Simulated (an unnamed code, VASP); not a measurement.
# Two plane-wave programs on NbCl

INCAR

```
SYSTEM = NbCl
ALGO     = Normal         ! electronic algorithm
EDIFF    = 1E-7           ! SCF threshold, eV
EDIFFG   = -0.04          ! ionic threshold
ENCUT    = 600            ! plane-wave cutoff, eV
GGA      = PE             ! functional
IBRION   = 2              ! ionic algorithm
ISIF     = 3              ! what is computed and relaxed
ISMEAR   = 0              ! smearing method
ISPIN    = 2              ! spin polarisation
LASPH    = .TRUE.         ! aspherical terms in the spheres
LCHARG   = .FALSE.        ! write CHGCAR
LMAXMIX  = 4              ! l up to which the mixer works
LORBIT   = 11             ! projections on sites
LREAL    = .FALSE.        ! projectors in reciprocal space
LWAVE    = .FALSE.        ! write WAVECAR
MAGMOM   = 0.71 0         ! initial moments
NELM     = 150            ! most SCF steps
NSW      = 90             ! ionic steps
PREC     = Accurate       ! precision mode
SIGMA    = 0.1            ! smearing width, eV
```

File KPOINTS:

```
k-points
0
G
  6 6 4
  0 0 0
```

File POSCAR:

```
NbCl
1.0
    3.2187185193      0.0000000000      0.0000000000
    0.0000000000      3.2187185193      0.0000000000
    0.0000000000      0.0000000000      4.2188203449
Nb Cl
1 1
Direct
    0.5000000000      0.5000000000      0.5000000000
    0.0000000000      0.0000000000      0.0000000000
```

Input for the unnamed code:

```yaml
crystal:
  lattice:
    - [3.2187185193, 0.0, 0.0]
    - [0.0, 3.2187185193, 0.0]
    - [0.0, 0.0, 4.2188203449]
  atoms:
    - { symbol: Nb, position: [0.5, 0.5, 0.5], spin: 0.71 }
    - { symbol: Cl, position: [0.0, 0.0, 0.0] }
basis:
  ecutwfc: 420
kpoints:
  mp_grid: { grid: [6, 6, 4] }
hamiltonian:
  xc: pbe
scf:
  occupations: { method: gaussian, width: 0.1 }
  lower_state_search: "off"
output:
  forces: true
  stress: true
  eigenvalues: true
  populations: true
magnetization:
  spin_polarized: true
relax:
  adjacent_minimum: "off"
  f_tol: 0.04
  max_steps: 70
  cell: { stress_tol: 0.4 }
```

Alike in both runs: task relaxation of cell and atoms; functional PBE; k mesh 6 × 6 × 4; occupations gaussian, width 0.1 eV; collinear spin.

|  | VASP | unnamed code |
| --- | --- | --- |
| version | VASP 6.6.1 | unnamed code |
| potentials or method | VASP PAW PBE potentials, release 64 (Nb_sv, Cl), cutoff 600 eV | scalar-relativistic, plane waves, PAW |
| valence electrons in the cell | 20 | 20 |

```csv
,VASP,unnamed code,unnamed code less VASP
"gap on the k mesh at the Fermi level, each at its own relaxed structure (eV)",none,none,-
net moment per atom (μB),0.00,0.00,0.000
relaxed volume (Å³/atom),16.55,16.55,+0.004
relaxed length of the cell vector where the two differ most in proportion (Å),3.806,3.803,-0.0032
```

A gap of «none» marks a metal or a gap that the smearing closes. The unnamed code's warnings: seeded moment not kept.

The k mesh is coarse, so the values compare programs but aren't converged. Noted on VASP's run: the volume moved by over 15 %.

How long it took:

- unnamed code: 11 s of wall time on 1 thread of an Intel Xeon 6975P-C (Granite Rapids), started by `dft run input.yaml --threads 1 --pin off --max-ram 2560MiB --backend cpu --events-out ev --progress --plain --runs-dir out`.

Each time is that of a single run on a host shared with other jobs, which can slow it. The unnamed code's time covers its whole relaxation, of 6 steps. The unnamed code was a development build. These times show the scale of the cost.
